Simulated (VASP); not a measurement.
Si5H3O: single point with PBE+D4

The system is Si5H3O, a slab with vacuum.

```xyz
72
Lattice="7.6806 7.6806 0.0000 -7.6806 7.6806 0.0000 0.0000 0.0000 24.0699" Properties=species:S:1:pos:R:3 pbc="T T T"
Si    3.1417    7.6774    8.6733
Si    0.6979   11.5138    8.6718
Si   -6.9827    7.6734    8.6717
Si    0.6987    3.8312    8.6721
Si    3.1404   11.5072    8.6716
Si   -4.5401    7.6781    8.6742
Si    3.1413    3.8283    8.6709
Si    0.6991    7.6737    8.6730
Si    3.7680    9.5957    7.4601
Si    0.0710   13.4372    7.4666
Si    0.0696    1.9157    7.4654
Si    0.0706    5.7563    7.4693
Si   -3.9085    5.7566    7.4762
Si   -3.9126    9.5959    7.4607
Si    3.7718    5.7567    7.4734
Si    0.0694    9.5965    7.4669
Si   -1.9203    1.9236    6.1962
Si   -5.7569    5.7544    6.0190
Si    1.9179    1.9141    6.0123
Si    1.9220    5.7544    6.0191
Si   -1.9205    5.7637    6.2007
Si   -1.9202    9.6038    6.1968
Si    5.7602    5.7637    6.1991
Si    1.9173    9.5947    6.0126
Si    5.7604    7.6828    4.8013
Si    1.9202   11.5169    4.6994
Si   -5.7602    7.6739    4.6992
Si    1.9201    3.8364    4.6993
Si   -1.9203    3.8439    4.8017
Si   -1.9202    7.6826    4.8018
Si   -1.9203   11.5239    4.8014
Si    1.9199    7.6740    4.6994
Si    3.8403    7.6806    3.4089
Si    0.0000   11.5209    3.4089
Si    0.0000    0.0000    3.4089
Si    0.0000    3.8403    3.4089
Si   -3.8403    3.8403    3.4089
Si   -3.8403    7.6806    3.4089
Si    3.8403    3.8403    3.4089
Si    0.0000    7.6806    3.4089
H     3.8403    8.8577    2.5000
H     3.8403    6.5035    2.5000
H     0.0000   12.6980    2.5000
H     0.0000   10.3438    2.5000
H     0.0000    1.1771    2.5000
H     0.0000   14.1841    2.5000
H     0.0000    5.0174    2.5000
H     0.0000    2.6632    2.5000
H    -3.8403    5.0174    2.5000
H     3.8403   10.3438    2.5000
H    -3.8403    8.8577    2.5000
H    -3.8403    6.5035    2.5000
H     3.8403    5.0174    2.5000
H    -3.8403   10.3438    2.5000
H     0.0000    8.8577    2.5000
H     0.0000    6.5035    2.5000
H     3.8328    8.4504   10.6884
H     0.0012   12.2667   10.6958
H     0.0194    0.7365   10.7048
H     0.0114    4.5721   10.7053
H    -3.8847    4.5354   10.7286
H    -3.8511    8.4537   10.6892
H     3.8087    4.5472   10.7199
H     0.0228    8.4188   10.7070
O     3.7503    7.5924   10.2407
O     0.0911   11.4139   10.2403
O    -7.5947    7.5686   10.2372
O     0.0941    3.7234   10.2406
O     3.7476   11.3792   10.2382
O    -3.9347    7.5951   10.2431
O     3.7513    3.7068   10.2371
O     0.0902    7.5703   10.2398
```

| Quantity | Value |
| --- | --- |
| Program | VASP 6.6.1 |
| Task | single point |
| Functional | PBE |
| Dispersion | D4 |
| Potentials or basis | VASP PAW PBE potentials, release 64 (Si, H, O) |
| Cutoff | 520 eV |
| k mesh | 1 × 1 × 1 |
| Occupations | gaussian, width 0.03 eV |
| Spin | no spin polarisation |

```json
{"Largest force": "0.285 eV/Å", "Band gap on the k mesh": "1.33 eV", "Dispersion energy per atom": "-0.157 eV"}
```

Forces in eV/Å, atoms in the order of the input:
```
Si   0.022 -0.018 -0.061
Si  -0.022 -0.017 -0.052
Si  -0.021 -0.019 -0.059
Si  -0.019 -0.013 -0.053
Si   0.022 -0.013 -0.052
Si   0.020 -0.017 -0.058
Si   0.026 -0.014 -0.051
Si  -0.021 -0.017 -0.056
Si   0.001  0.001 -0.024
Si   0.000  0.002 -0.028
Si  -0.002  0.002 -0.024
Si   0.001  0.001 -0.029
Si  -0.001  0.001 -0.030
Si   0.001  0.001 -0.022
Si  -0.001  0.002 -0.029
Si  -0.001  0.002 -0.024
Si   0.000 -0.002 -0.005
Si   0.001 -0.001  0.001
Si   0.000 -0.001  0.001
Si   0.001 -0.001  0.000
Si   0.000 -0.001 -0.007
Si   0.001 -0.001 -0.005
Si   0.000 -0.001 -0.005
Si  -0.001 -0.001  0.002
Si   0.000 -0.001  0.016
Si   0.000  0.003  0.013
Si  -0.001  0.001  0.014
Si   0.000  0.003  0.013
Si   0.000  0.001  0.016
Si   0.000 -0.002  0.015
Si   0.000 -0.001  0.016
Si   0.000  0.000  0.013
Si   0.213 -0.004 -0.052
Si  -0.214  0.010 -0.051
Si  -0.213 -0.014 -0.052
Si  -0.216  0.011 -0.051
Si   0.215  0.001 -0.052
Si   0.217 -0.004 -0.053
Si   0.214  0.001 -0.053
Si  -0.217 -0.014 -0.052
H    0.063 -0.272  0.038
H    0.074  0.272  0.036
H   -0.066 -0.273  0.036
H   -0.072  0.271  0.038
H   -0.062 -0.271  0.040
H   -0.076  0.273  0.034
H   -0.066 -0.273  0.036
H   -0.073  0.271  0.038
H    0.064 -0.272  0.037
H    0.074  0.272  0.037
H    0.064 -0.272  0.038
H    0.075  0.272  0.036
H    0.065 -0.272  0.037
H    0.073  0.272  0.037
H   -0.063 -0.271  0.040
H   -0.076  0.273  0.035
H    0.024  0.076  0.088
H   -0.024  0.074  0.086
H   -0.023  0.071  0.089
H   -0.022  0.071  0.082
H    0.020  0.064  0.083
H    0.024  0.074  0.087
H    0.021  0.071  0.087
H   -0.023  0.075  0.090
O   -0.013 -0.061 -0.036
O    0.013 -0.055 -0.044
O    0.012 -0.054 -0.037
O    0.007 -0.053 -0.037
O   -0.006 -0.044 -0.040
O   -0.010 -0.062 -0.040
O   -0.013 -0.055 -0.046
O    0.009 -0.058 -0.038
```

Levels at points of the mesh, in eV from the valence-band top:
| k point | band 112 | band 113 | band 114 | band 115 | band 116 | band 117 | band 118 | band 119 | band 120 | band 121 |
| --- | --- | --- | --- | --- | --- | --- | --- | --- | --- | --- |
| (0.00, 0.00, 0.00) | -0.39 | -0.32 | -0.28 | -0.09 | 0.00 | 1.33 | 1.88 | 1.92 | 2.40 | 2.41 |

It took 40 min on 1 thread of Intel Xeon 8259CL (shared host), peak memory 1.9 GiB.

Caveat: the k points lie up to 0.58 Å⁻¹ apart.
